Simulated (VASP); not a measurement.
Write the native input for VASP 6.6.1 that does the following.

- Task: single point
- Functional: PBE
- Potentials or basis: VASP PAW PBE potentials, release 64 (Li_sv, H)
- Cutoff: 520 eV
- k mesh: 4 × 4 × 4
- Occupations: fermi-dirac, width 0.05 eV
- Spin: no spin polarisation
- Dipole correction: no
- Further INCAR settings: LREAL = Auto; ALGO = Normal; EDIFF = 1e-06; NBANDS = 38

The structure of Li16H (a cell with a defect) lies in POSCAR:

```
Li16H
1.0
    6.9800000000      0.0000000000      0.0000000000
    0.0000000000      6.9800000000      0.0000000000
    0.0000000000      0.0000000000      6.9800000000
Li H
16 1
Direct
    0.0233746418      0.0001462751      0.0237249284
    0.4572581662      0.0001545845      0.0222247851
    0.0006010029      0.5001875358      0.0008525788
    0.0222032951      0.0001775072      0.4570564470
    0.2518351003      0.2629763610      0.2521505731
    0.4969905444      0.5001782235     -0.0160184814
    0.5039767908      0.0001818052      0.5041445559
    0.7385343840      0.2568585960      0.2416207736
   -0.0163720630      0.5001498567      0.4973667622
    0.2518412607      0.7373587393      0.2521866762
    0.2414239255      0.2568098854      0.7388843840
    0.5053656160      0.5001401146      0.5056308023
    0.7385244986      0.7434706304      0.2416595989
    0.7581020057      0.2348051576      0.7583355301
    0.2414375358      0.7435197708      0.7388531519
    0.7580955587      0.7655181948      0.7583011461
    0.2153280802      0.0001749284      0.2170070201
```

One way to write it, as run:

INCAR

```
SYSTEM = Li16H
ALGO     = Normal         ! electronic algorithm
EDIFF    = 1E-6           ! SCF threshold, eV
ENCUT    = 520            ! plane-wave cutoff, eV
GGA      = PE             ! functional
ISIF     = 2              ! what is computed and relaxed
ISMEAR   = -1             ! smearing method
LASPH    = .TRUE.         ! aspherical terms in the spheres
LCHARG   = .FALSE.        ! write CHGCAR
LREAL    = Auto         
LWAVE    = .FALSE.        ! write WAVECAR
NBANDS   = 38             ! bands
NELM     = 100            ! most SCF steps
PREC     = Accurate       ! precision mode
SIGMA    = 0.05           ! smearing width, eV
```

KPOINTS

```
k-points
0
G
  4 4 4
  0 0 0
```

Potentials or basis: VASP PAW PBE potentials, release 64 (Li_sv, H).

Command:

```sh
$ cat potpaw_PBE.64/Li_sv/POTCAR potpaw_PBE.64/H/POTCAR > POTCAR
$ mpirun -np 1 vasp_std > vasp.out
```

It gave:

| Item | Value |
| --- | --- |
| Largest force | 0.040 eV/Å |
| Band gap on the k mesh | zero (an odd number of electrons rules out a gap without spin polarisation) |

Run time: 5.6 min on 1 thread of Intel(R) Xeon(R) 6975P-C (Granite Rapids), with other jobs on the host, peak memory 0.53 GiB.
